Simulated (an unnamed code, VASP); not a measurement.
# Two plane-wave programs on Si3F

```
CELL_PARAMETERS angstrom
0.00000 2.99843 2.99843
2.99843 0.00000 2.99843
2.99843 2.99843 0.00000
ATOMIC_POSITIONS crystal
Si 0.50000 0.50000 0.50000
Si 0.75000 0.75000 0.75000
Si 0.25000 0.25000 0.25000
F 0.00000 0.00000 0.00000
```

Change from the starting cell: species swapped into the LaH3 type (Fm-3m, No. 225).

Alike in both runs: functional PBE; k mesh 6 × 6 × 6; occupations gaussian, width 0.1 eV; no spin polarisation.

The unnamed code relaxed the structure, and its values are those at the end. VASP's run is a single point on that final structure, the one shown.

|  | VASP | unnamed code |
| --- | --- | --- |
| version | VASP 6.6.1 | unnamed code |
| potentials or method | VASP PAW PBE potentials, release 64 (Si, F) | scalar-relativistic, plane waves, PAW |
| plane-wave cutoff (eV) | 520 | 420 |
| valence electrons in the cell | 19 | 19 |

```csv
,VASP,unnamed code,unnamed code less VASP
gap on the k mesh at the Fermi level (eV),none,none,-
pressure (GPa),0.0,0.1,+0.09
```

A gap of «none» marks a metal or a gap that the smearing closes. The functional is the same, so the differences come from potentials, cutoffs and numerics.

How long it took:

|  | unnamed code | VASP |
| --- | --- | --- |
| wall time | 6.4 s | not given |
| run on | 1 thread | 1 core |
| processor | Arm Neoverse V1 | Intel Xeon 6975P-C (Granite Rapids) |
| launch command | `dft run input.yaml --threads 1 --pin off --max-ram 2560MiB --backend cpu --events-out ev --progress --plain --runs-dir out` | `mpirun -np 1 vasp_std > vasp.out` |

Each run was timed once on a shared host, so it is rough. The unnamed code's time covers its whole relaxation, of 7 steps. The unnamed code was a development build.
